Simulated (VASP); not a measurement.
Set up this calculation in VASP 6.6.1, as the native input.

```yaml
Task: single point
Functional: PBE
Potentials_or_basis: VASP PAW PBE potentials, release 64 (Zr_sv, Sb, H)
Cutoff: 520 eV
k_mesh: 6 × 6 × 4
Occupations: gaussian, width 0.1 eV
Spin: no spin polarisation
Dipole_correction: no
Further_INCAR_settings: ALGO = Normal; EDIFF = 1e-07; NBANDS = 23
```

The structure of Zr2SbH lies in POSCAR:

```
Zr2SbH
1.0
    3.2577270906      0.0000000000      0.0000000000
   -1.6288635453      2.8212744190      0.0000000000
    0.0000000000      0.0000000000      7.7071317850
Zr Sb H
2 1 1
Direct
    0.0000000000      0.0000000000      0.8082487001
    0.0000000000      0.0000000000      0.1917512999
    0.6666666667      0.3333333333      0.5000000000
    0.3333333333      0.6666666667      0.0000000000
```

These files were run (other wordings do the same):

INCAR

```
SYSTEM = Zr2SbH
PREC = Accurate ; ENCUT = 520
EDIFF = 1E-7 ; ISMEAR = 0
SIGMA = 0.1 ; LREAL = .FALSE.
LASPH = .TRUE. ; NELM = 80
ALGO = Normal ; ISIF = 2
LWAVE = .FALSE. ; LCHARG = .FALSE.
GGA = PE ; NBANDS = 23
```

KPOINTS

```
regular mesh
0
G
  6 6 4
  0 0 0
```

Potentials or basis: VASP PAW PBE potentials, release 64 (Zr_sv, Sb, H).

Command:

```sh
$ cat potpaw_PBE.64/Zr_sv/POTCAR potpaw_PBE.64/Sb/POTCAR potpaw_PBE.64/H/POTCAR > POTCAR
$ mpirun -np 1 vasp_std > vasp.out
```

Results of the run:

The pressure is 0.2 GPa and the largest force is 0.004 eV/Å. The band gap on the k mesh is zero (bands 15 and 16 overlap by 1.19 eV).

Caveat: the k points lie up to 0.37 Å⁻¹ apart, too coarse for converged energies and pressures of a metal; spin-orbit coupling is left out, which moves the levels of the heavy elements.

Run time: 24 s on 1 thread of AMD EPYC 9R45 96-Core Processor (Zen 5), on a shared host, peak memory 0.17 GiB.
